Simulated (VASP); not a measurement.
A run of VASP 6.6.1:

File INCAR:

```
SYSTEM = HfTeSe5
PREC = Accurate ; ENCUT = 500
EDIFF = 1E-6 ; ISMEAR = 0
SIGMA = 0.15 ; LREAL = .FALSE.
LASPH = .TRUE. ; NELM = 120
ALGO = Normal ; ISIF = 2
LWAVE = .FALSE. ; LCHARG = .FALSE.
GGA = PE ; NBANDS = 32
GGA_COMPAT = .FALSE.
```

The input KPOINTS:

```
Automatic mesh
0
G
  3 3 3
  0 0 0
```

The input POSCAR:

```
HfTeSe5
1.0
   -3.5854374943      3.5854374943      3.4883179361
    3.5854374943     -3.5854374943      3.4883179361
    3.5854374943      3.5854374943     -3.4883179361
Hf Te Se
1 1 5
Direct
    0.0000000000      0.0000000000      0.0000000000
    0.2500000000      0.7500000000      0.5000000000
    0.7432944954      0.7432944954      0.4865889909
    0.2567055046      0.2567055046      0.5134110091
    0.2567055046      0.7432944954      0.0000000000
    0.7432944954      0.2567055046      0.0000000000
    0.7500000000      0.2500000000      0.5000000000
```

Potentials or basis: VASP PAW PBE potentials, release 64 (Hf_pv, Te, Se).

Run with:

```bash
$ cat potpaw_PBE.64/Hf_pv/POTCAR potpaw_PBE.64/Te/POTCAR potpaw_PBE.64/Se/POTCAR > POTCAR
$ mpirun -np 1 vasp_std > vasp.out
```

Hardware: 1 thread of Intel Xeon 8481C (shared host).

Problem. Estimate the wall time of this run.

Solution. Wall time 48 s on 1 thread of Intel Xeon 8481C, with other jobs on the host, peak memory 0.34 GiB. Counts: scf iterations 15, k points 6.
